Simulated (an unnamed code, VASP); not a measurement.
# Ta in VASP and in the unnamed code

INCAR

```
SYSTEM = Ta
  PREC = Accurate
  ENCUT = 520
  EDIFF = 1E-6
  ISMEAR = 0
  SIGMA = 0.1
  LREAL = .False.
  LASPH = .True.
  NELM = 60
  ALGO = Normal
  ISIF = 2
  LWAVE = .False.
  LCHARG = .False.
  GGA = CA
  NBANDS = 12
```

Contents of KPOINTS:

```
Automatic mesh
0
Gamma
  8 8 8
  0 0 0
```

Contents of POSCAR:

```
Ta
1.0
   -1.6549278100      1.6549278100      1.6549278100
    1.6549278100     -1.6549278100      1.6549278100
    1.6549278100      1.6549278100     -1.6549278100
Ta
1
Direct
    0.0000000000      0.0000000000      0.0000000000
```

Input for the unnamed code:

```yaml
crystal:
  lattice:
    - [-1.65492781, 1.65492781, 1.65492781]
    - [1.65492781, -1.65492781, 1.65492781]
    - [1.65492781, 1.65492781, -1.65492781]
  atoms:
    - { symbol: Ta, position: [0.0, 0.0, 0.0] }
basis:
  ecutwfc: 420
kpoints:
  mp_grid: { grid: [8, 8, 8] }
hamiltonian:
  xc: lda
  pseudopotentials: { kind: paw, paw: { folder: soft_1 } }
scf:
  occupations: { method: gaussian, width: 0.1 }
output:
  forces: true
  stress: true
  eigenvalues: true
```

Alike in both runs: task single point; functional LDA; k mesh 8 × 8 × 8; occupations gaussian, width 0.1 eV; no spin polarisation.

|  | VASP | unnamed code |
| --- | --- | --- |
| version | VASP 6.6.1 | unnamed code |
| potentials or method | VASP PAW LDA potentials, release 64 (Ta_pv), cutoff 520 eV | scalar-relativistic, plane waves, PAW |
| valence electrons in the cell | 11 | 13 |

The unnamed code gave:

```
gap on the k mesh at the Fermi level (eV) : none
pressure (GPa)                            : -11.9
```

Q: Which values does VASP return?

A: gap on the k mesh at the Fermi level (eV): none; pressure (GPa): -11.2.

LDA's correlation is that of Perdew and Zunger in VASP and of Perdew and Wang (1992) in the unnamed code. A gap of «none» marks a metal or a gap that the smearing closes. VASP's potentials hold 11 valence electrons a cell and the unnamed code's 13, so a difference there can come from the potentials and not from the codes.

Spin-orbit coupling is off throughout.

Run times:

|  | VASP | unnamed code |
| --- | --- | --- |
| wall time | not given | 0.43 s |
| run on | 1 core | 3 threads |
| processor | Intel Xeon Platinum 8488C (Sapphire Rapids) | Intel Xeon at 2.3 GHz |
| launch command | `mpirun -np 1 vasp_std > vasp.out` | `dft run input.yaml --threads 3 --pin off --max-ram 6144MiB --backend cpu --events-out ev --progress --plain --runs-dir out` |

Each time is that of a single run on a shared host, so it is rough. A run may also have computed things that aren't shown. The unnamed code was a development build.
